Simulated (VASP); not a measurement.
# FeNi3 (Pm-3m) in VASP: a series of runs

Runs on FeNi3. Level: PBE. Tasks: electric field gradients.

Program: VASP 6.6.1. These are calculated values, not measurements. Logs are shortened: lines on timing, memory, paths and dates and some standing lists are left out, and cuts for length are marked.

## (1) The cell of the first run

It takes space group Pm-3m (No. 221, cubic). The conventional cell has a = 3.545 Å, b = 3.545 Å, c = 3.545 Å, α = 90.00°, β = 90.00°, γ = 90.00°. Within 3.3 Å of Fe (site symmetry m-3m) lie 12 Ni at 2.51 Å. Ni (site symmetry 4/mmm) has 4 Fe at 2.51 Å and 8 Ni at 2.51 Å within 3.3 Å.

## (2) Electric field gradients, PBE, collinear spin, ferromagnetic start

INCAR

```
SYSTEM = FeNi3
ALGO = Normal
EDIFF = 1E-8
ENCUT = 520
GGA = PE
ISIF = 2
ISMEAR = 0
ISPIN = 2
LASPH = .True.
LCHARG = .False.
LEFG = .True.
LMAXMIX = 4
LORBIT = 11
LREAL = .False.
LWAVE = .False.
MAGMOM = 3.2 0.75 0.75 0.75
NBANDS = 31
NELM = 150
PREC = Accurate
SIGMA = 0.05
```

KPOINTS

```
k-points
0
Gamma
  12 12 12
  0 0 0
```

POSCAR

```
FeNi3
1.0
    3.5450000000      0.0000000000      0.0000000000
    0.0000000000      3.5450000000      0.0000000000
    0.0000000000      0.0000000000      3.5450000000
Fe Ni
1 3
Direct
    0.0000000000      0.0000000000      0.0000000000
    0.0000000000      0.5000000000      0.5000000000
    0.5000000000      0.0000000000      0.5000000000
    0.5000000000      0.5000000000      0.0000000000
```

Potentials or basis: VASP PAW PBE potentials, release 64 (Fe, Ni).

Run with:

```
cat potpaw_PBE.64/Fe/POTCAR potpaw_PBE.64/Ni/POTCAR > POTCAR
mpirun -np 1 vasp_std > vasp.out
```

OUTCAR:

```text
SYSTEM = FeNi3
   EDIFF = 1E-8
   ENCUT = 520
   GGA = PE
   ISIF = 2
   ISMEAR = 0
   ISPIN = 2
   LASPH = .True.
   LORBIT = 11
   LREAL = .False.
   NELM = 150
   PREC = Accurate

 ion  position               nearest neighbor table
   1  0.000  0.000  0.000-   2 2.51   3 2.51   4 2.51   2 2.51   3 2.51   2 2.51   4 2.51   2 2.51
                             3 2.51   4 2.51   3 2.51   4 2.51
   2  0.000  0.500  0.500-   1 2.51   3 2.51   4 2.51   1 2.51   4 2.51   1 2.51   3 2.51   1 2.51
                             3 2.51   4 2.51   4 2.51   3 2.51
   3  0.500  0.000  0.500-   1 2.51   2 2.51   4 2.51   1 2.51   4 2.51   2 2.51   4 2.51   4 2.51
                             1 2.51   2 2.51   1 2.51   2 2.51
   4  0.500  0.500  0.000-   1 2.51   2 2.51   3 2.51   2 2.51   3 2.51   1 2.51   3 2.51   3 2.51
                             1 2.51   2 2.51   2 2.51   1 2.51

  LATTYP: Found a simple cubic cell.
 ALAT       =     3.5450000000

  Lattice vectors:

 A1 = (   3.5450000000,   0.0000000000,   0.0000000000)
 A2 = (   0.0000000000,   3.5450000000,   0.0000000000)
 A3 = (   0.0000000000,   0.0000000000,   3.5450000000)

Analysis of symmetry for initial positions (statically):
=====================================================================
 Subroutine PRICEL returns:
 Original cell was already a primitive cell.

 Routine SETGRP: Setting up the symmetry group for a
 simple cubic supercell.

 Subroutine GETGRP returns: Found 48 space group operations
 (whereof 48 operations were pure point group operations)
 out of a pool of 48 trial point group operations.

The static configuration has the point symmetry O_h .

Analysis of symmetry for dynamics (positions and initial velocities):
=====================================================================
 Subroutine PRICEL returns:
 Original cell was already a primitive cell.

 Routine SETGRP: Setting up the symmetry group for a
 simple cubic supercell.

 Subroutine GETGRP returns: Found 48 space group operations
 (whereof 48 operations were pure point group operations)
 out of a pool of 48 trial point group operations.

[... 1813 lines left out ...]

------------------------ aborting loop because EDIFF is reached ----------------------------------------

  FORCE on cell =-STRESS in cart. coord.  units (eV):
  Direction    XX          YY          ZZ          XY          YZ          ZX
  --------------------------------------------------------------------------------------
  -------------------------------------------------------------------------------------
  Total       -0.0951958     -0.0951958     -0.0951958      0.0000000      0.0000000     -0.0000000
  in kB       -3.4235746     -3.4235746     -3.4235746      0.0000000      0.0000000     -0.0000000
  external PRESSURE =      -3.4235746 kB  Pullay stress =       0.0000000 kB

 VOLUME and BASIS-vectors are now :
 -----------------------------------------------------------------------------
  energy-cutoff  :      520.00
  volume of cell :       44.55
      direct lattice vectors                 reciprocal lattice vectors
     3.545000000  0.000000000  0.000000000     0.282087447  0.000000000  0.000000000
     0.000000000  3.545000000  0.000000000     0.000000000  0.282087447  0.000000000
     0.000000000  0.000000000  3.545000000     0.000000000  0.000000000  0.282087447

 POSITION                                       TOTAL-FORCE (eV/Angst)
 -----------------------------------------------------------------------------------
      0.00000      0.00000      0.00000         0.000000      0.000000      0.000000
      0.00000      1.77250      1.77250         0.000000      0.000000      0.000000
      1.77250      0.00000      1.77250         0.000000      0.000000      0.000000
      1.77250      1.77250      0.00000         0.000000      0.000000      0.000000
 -----------------------------------------------------------------------------------
    total drift:                                0.000000      0.000000      0.000000

  FREE ENERGIE OF THE ION-ELECTRON SYSTEM (eV)
  ---------------------------------------------------
  free  energy   TOTEN  =       -25.0032659451 eV

  energy  without entropy=      -24.9992590103  energy(sigma->0) =      -25.00126248

 Electric field gradients (V/A^2)
---------------------------------------------------------------------
 ion       V_xx      V_yy      V_zz      V_xy      V_xz      V_yz
---------------------------------------------------------------------
   1      -0.000    -0.000     0.000     0.000    -0.000     0.000
   2       1.743    -0.871    -0.871    -0.000     0.000    -0.000
   3      -0.871     1.743    -0.871     0.000    -0.000     0.000
   4      -0.871    -0.871     1.743     0.000    -0.000    -0.000
---------------------------------------------------------------------

 Electric field gradients after diagonalization (V/A^2)
 (convention: |V_zz| > |V_xx| > |V_yy|)
----------------------------------------------------------------------
 ion       V_xx      V_yy      V_zz     asymmetry (V_yy - V_xx)/ V_zz
----------------------------------------------------------------------
   1       0.000    -0.000    -0.000       1.370
   2      -0.871    -0.871     1.743       0.000
   3      -0.871    -0.871     1.743       0.000
   4      -0.871    -0.871     1.743       0.000
----------------------------------------------------------------------

           NMR quadrupolar parameters

 Cq : quadrupolar parameter    Cq=e*Q*V_zz/h
 eta: asymmetry parameters     (V_yy - V_xx)/ V_zz
 Q  : nuclear electric quadrupole moment in mb (millibarn)
----------------------------------------------------------------------
 ion       Cq(MHz)       eta       Q (mb)
----------------------------------------------------------------------
   1      -0.000       1.370       1.000
   2       0.004       0.000       1.000
   3       0.004       0.000       1.000
   4       0.004       0.000       1.000
----------------------------------------------------------------------

 total charge

# of ion       s       p       d       tot
------------------------------------------
    1        0.473   0.502   6.111   7.086
    2        0.503   0.510   8.322   9.335
    3        0.503   0.510   8.322   9.335
    4        0.503   0.510   8.322   9.335
--------------------------------------------------
tot          1.983   2.031  31.078  35.092

 magnetization (x)

# of ion       s       p       d       tot
------------------------------------------
    1        0.012   0.002   2.894   2.908
    2       -0.015  -0.042   0.694   0.636
    3       -0.015  -0.042   0.694   0.636
    4       -0.015  -0.042   0.694   0.636
--------------------------------------------------
tot         -0.034  -0.124   4.976   4.818
```

It took 5.8 min on 1 thread of Intel Xeon 8481C, shared host; peak memory 0.3 GiB.

What came out:

```yaml
Free_energy: -25.0033 eV
Pressure: -0.3 GPa
Net_moment: 4.79 μB per cell
Site_moments: Fe +2.91; Ni +0.64 μB
Largest_electric_field_gradient_by_atom: Fe +0.0; Ni +1.7 V/Å²
Valence_electrons_inside_the_program's_atomic_spheres: Fe 7.09; Ni 9.34
```

Electric field gradients, principal values (V/Å²):
```csv
atom,least,middle,greatest (by size)
1 Fe,0.000,0.000,0.000
2 Ni,-0.871,-0.871,1.743
3 Ni,-0.871,-0.871,1.743
4 Ni,-0.871,-0.871,1.743
```

Caveat: without QUAD_EFG the Cq values of the log hold for a quadrupole moment of 1 mb, not for the nuclei.

## (3) Electric field gradients, PBE, collinear spin, ferromagnetic start

INCAR

```
SYSTEM = FeNi3
ALGO     = Fast           ! electronic algorithm
EDIFF    = 1E-8           ! SCF threshold, eV
ENCUT    = 520            ! plane-wave cutoff, eV
GGA      = PE             ! functional
ISIF     = 2              ! what is computed and relaxed
ISMEAR   = 0              ! smearing method
ISPIN    = 2              ! spin polarisation
LASPH    = .TRUE.         ! aspherical terms in the spheres
LCHARG   = .FALSE.        ! write CHGCAR
LEFG     = .TRUE.       
LMAXMIX  = 4              ! l up to which the mixer works
LORBIT   = 11             ! projections on sites
LREAL    = .FALSE.        ! projectors in reciprocal space
LWAVE    = .FALSE.        ! write WAVECAR
MAGMOM   = 3.2 0.75 0.75 0.75 ! initial moments
NBANDS   = 31             ! bands
NELM     = 150            ! most SCF steps
PREC     = Accurate       ! precision mode
SIGMA    = 0.05           ! smearing width, eV
```

KPOINTS

```
k-points
0
G
  12 12 12
  0 0 0
```

POSCAR

```
FeNi3
1.0
    3.5433718917      0.0000000000      0.0000000000
    0.0000000000      3.5433718917      0.0000000000
    0.0000000000      0.0000000000      3.5433718917
Fe Ni
1 3
Direct
    0.0000000000      0.0000000000      0.0000000000
    0.0000000000      0.5000000000      0.5000000000
    0.5000000000      0.0000000000      0.5000000000
    0.5000000000      0.5000000000      0.0000000000
```

Potentials or basis: VASP PAW PBE potentials, release 64 (Fe, Ni).

Run with:

```
cat potpaw_PBE.64/Fe/POTCAR potpaw_PBE.64/Ni/POTCAR > POTCAR
mpirun -np 1 vasp_std > vasp.out
```

OUTCAR:

```text
SYSTEM = FeNi3
   EDIFF = 1E-8
   ENCUT = 520
   GGA = PE
   ISIF = 2
   ISMEAR = 0
   ISPIN = 2
   LASPH = .TRUE.
   LORBIT = 11
   LREAL = .FALSE.
   NELM = 150
   PREC = Accurate

 ion  position               nearest neighbor table
   1  0.000  0.000  0.000-   2 2.51   3 2.51   4 2.51   2 2.51   3 2.51   2 2.51   4 2.51   2 2.51
                             3 2.51   4 2.51   3 2.51   4 2.51
   2  0.000  0.500  0.500-   1 2.51   3 2.51   4 2.51   1 2.51   4 2.51   1 2.51   3 2.51   1 2.51
                             3 2.51   4 2.51   4 2.51   3 2.51
   3  0.500  0.000  0.500-   1 2.51   2 2.51   4 2.51   1 2.51   4 2.51   2 2.51   4 2.51   4 2.51
                             1 2.51   2 2.51   1 2.51   2 2.51
   4  0.500  0.500  0.000-   1 2.51   2 2.51   3 2.51   2 2.51   3 2.51   1 2.51   3 2.51   3 2.51
[... 1902 lines left out ...]
   2      -0.872    -0.872     1.745       0.000
   3      -0.872    -0.872     1.745       0.000
   4      -0.872    -0.872     1.745       0.000
----------------------------------------------------------------------

           NMR quadrupolar parameters

 Cq : quadrupolar parameter    Cq=e*Q*V_zz/h
 eta: asymmetry parameters     (V_yy - V_xx)/ V_zz
 Q  : nuclear electric quadrupole moment in mb (millibarn)
----------------------------------------------------------------------
 ion       Cq(MHz)       eta       Q (mb)
----------------------------------------------------------------------
   1       0.000       0.075       1.000
   2       0.004       0.000       1.000
   3       0.004       0.000       1.000
   4       0.004       0.000       1.000
----------------------------------------------------------------------

 total charge

# of ion       s       p       d       tot
------------------------------------------
    1        0.474   0.503   6.112   7.089
    2        0.504   0.511   8.323   9.338
    3        0.504   0.511   8.323   9.338
    4        0.504   0.511   8.323   9.338
--------------------------------------------------
tot          1.986   2.036  31.081  35.102

 magnetization (x)

# of ion       s       p       d       tot
------------------------------------------
    1        0.012   0.002   2.893   2.907
    2       -0.015  -0.042   0.694   0.637
    3       -0.015  -0.042   0.694   0.637
    4       -0.015  -0.042   0.694   0.637
--------------------------------------------------
tot         -0.034  -0.124   4.974   4.816
```

stdout:

```text
POSCAR found type information on POSCAR FeNi
 POSCAR found :  2 types and       4 ions
 scaLAPACK will be used
 LDA part: xc-table for (Slater+PW92), standard interpolation
 POSCAR, INCAR and KPOINTS ok, starting setup
 FFT: planning ... GRIDC
 FFT: planning ... GRID_SOFT
 FFT: planning ... GRID
 WAVECAR not read
 entering main loop
WARNING in EDDRMM: call to ZHEGV failed, returncode =   8  4     30
WARNING in EDDRMM: call to ZHEGV failed, returncode =   8  4     30
 num prob  num prob  num prob RMM:  20    -0.250033452526E+02   -0.44282E-07   -0.14346E-08  7411   0.873E-04    0.137E-04
WARNING in EDDRMM: call to ZHEGV failed, returncode =   8  4     29
 num prob  num prob WARNING in EDDRMM: call to ZHEGV failed, returncode =   8  4     30
 num prob  num prob WARNING in EDDRMM: call to ZHEGV failed, returncode =   8  4     30
 num prob WARNING in EDDRMM: call to ZHEGV failed, returncode =   8  4     29
ion   1

ion   2

ion   3

ion   4
```

Wall time 3.6 min (1 thread of Intel Xeon 8481C, shared host); peak memory 0.3 GiB.

What came out:

| Quantity | Value |
| --- | --- |
| Free energy | -25.0033 eV |
| Pressure | -0.1 GPa |
| Net moment | 4.79 μB per cell |
| Site moments | Fe +2.91; Ni +0.64 μB |
| Largest electric field gradient by atom | Fe -0.0; Ni +1.7 V/Å² |
| Valence electrons inside the program's atomic spheres | Fe 7.09; Ni 9.34 |

Electric field gradients, principal values (V/Å²):
```csv
atom,least,middle,greatest (by size)
1 Fe,0.000,0.000,0.000
2 Ni,-0.872,-0.872,1.745
3 Ni,-0.872,-0.872,1.745
4 Ni,-0.872,-0.872,1.745
```

Caveat: without QUAD_EFG the Cq values of the log hold for a quadrupole moment of 1 mb, not for the nuclei.
